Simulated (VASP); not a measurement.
# Bi4Te (P-43m) in VASP: further runs, part 2 of 2

VASP 6.6.1.

**3. Single point, PBE**

This run uses another cell than the first one, of 40.76 Å³/atom.

INCAR reads:

```
SYSTEM = Bi4Te
PREC = Accurate ; ENCUT = 520
EDIFF = 1E-7 ; ISMEAR = 0
SIGMA = 0.1 ; LREAL = .False.
LASPH = .True. ; NELM = 100
ALGO = Normal ; ISIF = 2
LWAVE = .False. ; LCHARG = .False.
GGA = PE ; NBANDS = 41
```

KPOINTS reads:

```
Automatic mesh
0
Gamma
  4 4 4
  0 0 0
```

POSCAR reads:

```
Bi4Te
1.0
    5.8846458293      0.0000000000      0.0000000000
    0.0000000000      5.8846458293      0.0000000000
    0.0000000000      0.0000000000      5.8846458293
Bi Te
4 1
Direct
    0.3089567133      0.3089567133      0.3089567133
    0.6910432867      0.6910432867      0.3089567133
    0.3089567133      0.6910432867      0.6910432867
    0.6910432867      0.3089567133      0.6910432867
    0.0000000000      0.0000000000      0.0000000000
```

Potentials or basis: VASP PAW PBE potentials, release 64 (Bi_d, Te).

The run is started by

```bash
$ cat potpaw_PBE.64/Bi_d/POTCAR potpaw_PBE.64/Te/POTCAR > POTCAR
$ mpirun -np 1 vasp_std > vasp.out
```

OUTCAR:

```text
SYSTEM = Bi4Te
   PREC = Accurate
   ENCUT = 520
   EDIFF = 1E-7
   ISMEAR = 0
   LREAL = .False.
   LASPH = .True.
   NELM = 100
   ISIF = 2
   GGA = PE

 ion  position               nearest neighbor table
   1  0.309  0.309  0.309-   5 3.15   3 3.18   4 3.18   2 3.18
   2  0.691  0.691  0.309-   5 3.15   3 3.18   4 3.18   1 3.18
   3  0.309  0.691  0.691-   5 3.15   2 3.18   4 3.18   1 3.18
   4  0.691  0.309  0.691-   5 3.15   2 3.18   3 3.18   1 3.18
   5  0.000  0.000  0.000-   1 3.15   2 3.15   3 3.15   4 3.15

  LATTYP: Found a simple cubic cell.
 ALAT       =     5.8846458293

  Lattice vectors:

 A1 = (   5.8846458293,   0.0000000000,   0.0000000000)
 A2 = (   0.0000000000,   5.8846458293,   0.0000000000)
 A3 = (   0.0000000000,   0.0000000000,   5.8846458293)

Analysis of symmetry for initial positions (statically):
=====================================================================
 Subroutine PRICEL returns:
 Original cell was already a primitive cell.

 Routine SETGRP: Setting up the symmetry group for a
 simple cubic supercell.

 Subroutine GETGRP returns: Found 24 space group operations
 (whereof 24 operations were pure point group operations)
 out of a pool of 48 trial point group operations.

The static configuration has the point symmetry T_d .

Analysis of symmetry for dynamics (positions and initial velocities):
=====================================================================
 Subroutine PRICEL returns:
 Original cell was already a primitive cell.

 Routine SETGRP: Setting up the symmetry group for a
 simple cubic supercell.

 Subroutine GETGRP returns: Found 24 space group operations
 (whereof 24 operations were pure point group operations)
 out of a pool of 48 trial point group operations.

The dynamic configuration has the point symmetry T_d .

[... 105 lines left out ...]
   EFERMI_NEDOS =   21; number of points for ismear=-14 and -15
   IALGO  =     38    algorithm
   IMIX   =      4    mixing-type and parameters
     AMIX     =   0.40;   BMIX     =  1.00
     AMIX_MAG =   1.60;   BMIX_MAG =  1.00
  volume/ion in A,a.u.               =      40.76       275.03
  Fermi-wavevector in a.u.,A,eV,Ry     =   1.124266  2.124555 17.197416  1.263974
  Thomas-Fermi vector in A             =   2.260937
   LORBIT       =      0    0 simple, 1 ext, 2 COOP (PROOUT), +10 PAW based schemes
   GGA     = PE    functional components
   LHFCALC =     F    Hartree Fock is set to
   AEXX    =    0.0000 exact exchange contribution
   IVDW    =     0    specifies the selected vdW correction
   LEPSILON=     F    determine dielectric tensor
   LRPA    =     F    only Hartree local field effects (RPA)
 non-spin polarized calculation
 Gauss-broadening in eV      SIGMA  =   0.10
  energy-cutoff  :      520.00
  volume of cell :      203.78
 maximum number of plane-waves:      5520
 NGX is ok and might be reduce to    48

 number of electron      66.0000018 magnetization

 Free energy of the ion-electron system (eV)
  ---------------------------------------------------
  ext. energy  EPLUGINS =         0.00000000
  ---------------------------------------------------
  free energy    TOTEN  =       -16.99151794 eV

  energy without entropy =      -16.96456443  energy(sigma->0) =      -16.97804119

 E-fermi :   4.6003     XC(G=0):  -8.7224

 val. band max:        4.5311262047   @ k =   0.5000   0.2500   0.2500
 cond. band min:       4.6352775366   @ k =   0.2500   0.2500   0.0000
 fundamental gap:      0.1041513320
 Fermi energy:         4.6003195589

 k-point     1 :       0.0000    0.0000    0.0000
  band No.  band energies     occupation
      1     -18.2462      2.00000
      2     -18.1799      2.00000
      3     -18.1799      2.00000
      4     -18.1769      2.00000
      5     -18.1769      2.00000
      6     -18.1769      2.00000
[... 429 lines left out ...]
     40       7.2415      0.00000
     41      10.1465      0.00000

------------------------ aborting loop because EDIFF is reached ----------------------------------------

  FORCE on cell =-STRESS in cart. coord.  units (eV):
  Direction    XX          YY          ZZ          XY          YZ          ZX
  --------------------------------------------------------------------------------------
  -------------------------------------------------------------------------------------
  Total       -0.2885542     -0.2885542     -0.2885542      0.0000000      0.0000000      0.0000000
  in kB       -2.2686993     -2.2686993     -2.2686993      0.0000000      0.0000000      0.0000000
  external PRESSURE =      -2.2686993 kB  Pullay stress =       0.0000000 kB

 VOLUME and BASIS-vectors are now :
 -----------------------------------------------------------------------------
  energy-cutoff  :      520.00
  volume of cell :      203.78
      direct lattice vectors                 reciprocal lattice vectors
     5.884645829  0.000000000  0.000000000     0.169933761  0.000000000  0.000000000
     0.000000000  5.884645829  0.000000000     0.000000000  0.169933761  0.000000000
     0.000000000  0.000000000  5.884645829     0.000000000  0.000000000  0.169933761

 POSITION                                       TOTAL-FORCE (eV/Angst)
 -----------------------------------------------------------------------------------
      1.81810      1.81810      1.81810         0.016840      0.016840      0.016840
      4.06654      4.06654      1.81810        -0.016840     -0.016840      0.016840
      1.81810      4.06654      4.06654         0.016840     -0.016840     -0.016840
      4.06654      1.81810      4.06654        -0.016840      0.016840     -0.016840
      0.00000      0.00000      0.00000        -0.000000     -0.000000      0.000000
 -----------------------------------------------------------------------------------
    total drift:                                0.000000      0.000000      0.000000

  FREE ENERGIE OF THE ION-ELECTRON SYSTEM (eV)
  ---------------------------------------------------
  free  energy   TOTEN  =       -16.9915179384 eV

  energy  without entropy=      -16.9645644348  energy(sigma->0) =      -16.97804119
```

OSZICAR:

```text
N       E                     dE             d eps       ncg     rms          rms(c)
DAV:   1     0.728404167124E+03    0.72840E+03   -0.32731E+04   820   0.173E+03
DAV:   2     0.648606714905E+02   -0.66354E+03   -0.65112E+03   820   0.481E+02
DAV:   3    -0.130477907756E+02   -0.77908E+02   -0.75794E+02   977   0.186E+02
DAV:   4    -0.169284505445E+02   -0.38807E+01   -0.38489E+01   942   0.437E+01
DAV:   5    -0.171202978541E+02   -0.19185E+00   -0.19183E+00  1200   0.896E+00    0.476E+00
DAV:   6    -0.169956375047E+02    0.12466E+00   -0.31053E-01   930   0.279E+00    0.302E+00
DAV:   7    -0.169900387144E+02    0.55988E-02   -0.12528E-01   968   0.165E+00    0.101E+00
DAV:   8    -0.169912023470E+02   -0.11636E-02   -0.11866E-02  1091   0.489E-01    0.447E-01
DAV:   9    -0.169914917620E+02   -0.28941E-03   -0.17063E-03   871   0.243E-01    0.106E-01
DAV:  10    -0.169914964828E+02   -0.47209E-05   -0.25115E-04  1005   0.968E-02    0.378E-02
DAV:  11    -0.169915202155E+02   -0.23733E-04   -0.59928E-05  1060   0.489E-02    0.222E-02
DAV:  12    -0.169915183430E+02    0.18725E-05   -0.55553E-06  1054   0.194E-02    0.147E-02
DAV:  13    -0.169915178910E+02    0.45200E-06   -0.18001E-06   819   0.681E-03    0.103E-03
DAV:  14    -0.169915179384E+02   -0.47396E-07   -0.13992E-07   557   0.221E-03
   1 F= -.16991518E+02 E0= -.16978041E+02  d E =-.269535E-01
```

stdout:

```text
POSCAR found type information on POSCAR BiTe
 POSCAR found :  2 types and       5 ions
 scaLAPACK will be used
 LDA part: xc-table for (Slater+PW92), standard interpolation
 POSCAR, INCAR and KPOINTS ok, starting setup
 FFT: planning ... GRIDC
 FFT: planning ... GRID_SOFT
 FFT: planning ... GRID
 WAVECAR not read
 entering main loop
```

It took 68 s on 1 thread of Intel Xeon Platinum 8488C (Sapphire Rapids), shared host; peak memory 0.34 GiB.

What came out:

```
Free energy            : -16.9915 eV
Pressure               : -0.2 GPa
Largest force          : 0.029 eV/Å
Band gap on the k mesh : zero (bands 33 and 34 overlap by 0.95 eV)
```

Forces on the atoms (eV/Å):
```
Bi   0.017  0.017  0.017
Bi  -0.017 -0.017  0.017
Bi   0.017 -0.017 -0.017
Bi  -0.017  0.017 -0.017
Te   0.000  0.000  0.000
```

Levels at points of the mesh, in eV from the Fermi level:
```csv
k point,band 31,band 32,band 33,band 34,band 35,band 36
"(0.00, 0.00, 0.00)",-2.40,0.09,0.09,0.09,1.05,1.05
"(0.50, 0.00, 0.00)",-0.80,-0.37,-0.37,-0.19,0.43,1.36
"(0.50, 0.50, 0.00)",-2.06,-1.72,0.51,0.74,1.45,1.45
"(0.50, 0.50, 0.50)",-0.35,-0.35,0.72,0.72,2.49,2.49
```

Caveat: spin-orbit coupling is left out, which moves the levels of the heavy elements.

**4. Single point, PBE**

This run uses another cell than the first one, of 41.20 Å³/atom.

INCAR reads:

```
SYSTEM = Bi4Te
PREC = Accurate
ENCUT = 520
EDIFF = 1E-6
ISMEAR = 0
SIGMA = 0.1
LREAL = .False.
LASPH = .True.
NELM = 80
ALGO = Fast
ISIF = 2
LWAVE = .False.
LCHARG = .False.
GGA = PE
NBANDS = 41
```

KPOINTS reads:

```
Automatic mesh
0
Gamma
  6 6 6
  0 0 0
```

POSCAR reads:

```
Bi4Te
1.0
    5.9059763379      0.0000000000      0.0000000000
    0.0000000000      5.9059763379      0.0000000000
    0.0000000000      0.0000000000      5.9059763379
Bi Te
4 1
Direct
    0.3106271060      0.3106271060      0.3106271060
    0.6893728940      0.6893728940      0.3106271060
    0.3106271060      0.6893728940      0.6893728940
    0.6893728940      0.3106271060      0.6893728940
    0.0000000000      0.0000000000      0.0000000000
```

The run is started by

```bash
$ cat potpaw_PBE.64/Bi_d/POTCAR potpaw_PBE.64/Te/POTCAR > POTCAR
$ mpirun -np 1 vasp_std > vasp.out
```

It took 2.4 min on 1 thread of Intel Xeon Platinum 8488C (Sapphire Rapids), shared host; peak memory 0.4 GiB.

Results (log left out):

| Item | Value |
| --- | --- |
| Free energy | -16.9510 eV |
| Pressure | 0.0 GPa |
| Largest force | 0.006 eV/Å |
| Band gap on the k mesh | zero (bands 33 and 34 overlap by 1.01 eV) |

Forces in eV/Å, atoms in the order of the input:
```
Bi  -0.003 -0.003 -0.003
Bi   0.003  0.003 -0.003
Bi  -0.003  0.003  0.003
Bi   0.003 -0.003  0.003
Te   0.000  0.000  0.000
```

Levels at points of the mesh, in eV from the Fermi level:
```tsv
k point	band 30	band 31	band 32	band 33	band 34	band 35	band 36	band 37
(0.00, 0.00, 0.00)	-2.41	-2.41	-0.01	-0.01	-0.01	1.05	1.05	1.05
(0.50, 0.00, 0.00)	-1.57	-0.84	-0.42	-0.42	-0.16	0.36	1.35	1.35
(0.50, 0.50, 0.00)	-2.14	-2.11	-1.75	0.41	0.64	1.44	1.44	2.71
(0.50, 0.50, 0.50)	-0.37	-0.37	-0.37	0.61	0.61	2.47	2.47	2.47
```

Caveat: spin-orbit coupling is left out, which moves the levels of the heavy elements.

**5. Overview**

| cell | k mesh | gap on the mesh (eV) | pressure (GPa) | largest force (eV/Å) |
| --- | --- | --- | --- | --- |
| a = 5.576 Å, 5 atoms, atomic positions A | 4 × 4 × 4 | none | 20.4 | - |
| a = 5.885 Å, 5 atoms, atomic positions B | 4 × 4 × 4 | none | -0.2 | 0.03 |
| a = 5.906 Å, 5 atoms, atomic positions C | 6 × 6 × 6 | none | 0.0 | 0.01 |

Alike in all rows: task single point; level PBE; potentials or basis VASP PAW PBE potentials, release 64 (Bi_d, Te); no spin polarisation; cutoff (eV) 520; smearing gaussian 0.1 eV.

Caveats: spin-orbit coupling is left out, which moves the levels of the heavy elements; the cell stands under pressure (at least some runs).

Absolute energies hang on the potentials; compare differences alone.

The gap in the log of VASP goes by the Fermi energy; the results here count the filled bands.